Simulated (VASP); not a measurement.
# Cr: single point with PBE

Cr:

```
Cr
1.0
     2.42873    0.00000    0.00000
     0.00000    2.42873    0.00000
     0.00000    0.00000    2.42873
Cr
1
Direct
  0.00000 0.00000 0.00000
```

This isn't the form of Cr at room conditions, which is bcc.

```
Program                : VASP 6.6.1
Task                   : single point
Functional             : PBE
Potentials or basis    : VASP PAW PBE potentials, release 64 (Cr_pv)
Cutoff                 : 500 eV
k mesh                 : 15 × 15 × 15
Occupations            : fermi-dirac, width 0.1 eV
Spin                   : no spin polarisation
Dipole correction      : no
Further INCAR settings : ALGO = Normal; EDIFF = 1e-06; NBANDS = 12
```

| Quantity | Value |
| --- | --- |
| Pressure | -16.7 GPa |
| Band gap on the k mesh | zero (bands 6 and 7 overlap by 1.46 eV) |

Levels at points of the mesh, in eV from the Fermi level:
```
           k point  band 4  band 5  band 6  band 7  band 8  band 9
(0.00, 0.00, 0.00)   -6.91   -2.72   -2.72    2.13    2.13    2.13
```

It took 16 s on 1 thread of Intel Xeon 8481C (shared host), peak memory 0.13 GiB.

Caveat: the cell stands under tension; the run has no spin polarisation. Spin polarisation is off, so any magnetic state and its effect on volume and gap are missing.
